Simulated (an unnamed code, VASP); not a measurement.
# Ge3N4 in VASP and in the unnamed code

```xyz
14
Lattice="8.0439 0.0000 0.0000 -4.0220 6.9662 0.0000 0.0000 0.0000 3.0801" Properties=species:S:1:pos:R:3 pbc="T T T"
Ge   -1.4429    5.7725    2.3100
Ge    2.3233    1.6366    0.7700
Ge    4.2777    4.1359    0.7700
Ge   -0.2557    2.8304    2.3100
Ge    1.6986    5.3296    2.3100
Ge    5.4649    1.1937    0.7700
N     0.0000    4.6442    2.3100
N     4.0220    2.3221    0.7700
N     5.1281    4.6631    2.3100
N    -1.4744    6.7726    0.7700
N     2.5805    4.8568    0.7700
N     1.4415    2.1095    2.3100
N    -1.1061    2.3031    0.7700
N     5.4963    0.1936    2.3100
```

Alike in both runs: task single point; functional r2SCAN; k mesh 6 × 6 × 8; no spin polarisation.

```csv
,VASP,unnamed code
version,VASP 6.6.1,unnamed code
potentials or method,"VASP PAW PBE potentials, release 64 (Ge_d, N)","plane waves, PAW"
plane-wave cutoff (eV),660,500
occupations,"gaussian, width 0.01 eV",fixed
valence electrons in the cell,124,124
```

```csv
,VASP,unnamed code,unnamed code less VASP
gap on the k mesh at the Fermi level (eV),2.64,2.67,+0.026
pressure (GPa),0.7,0.0,-0.65
rms of the force components (eV/Å),0.004,0.002,-0.0023
```

VASP's potentials were made for PBE, not for r2SCAN. Atom by atom the forces differ by 0.005 eV/Å (rms over components).

Time and hardware:

- unnamed code: 6 s of wall time on 1 NVIDIA H100 GPU, with 2 threads of an AMD EPYC 7R13 (Zen 3).

Each time is that of a single run on a host shared with other jobs, which can slow it. A time includes anything else that the run computed. The unnamed code was a development build.
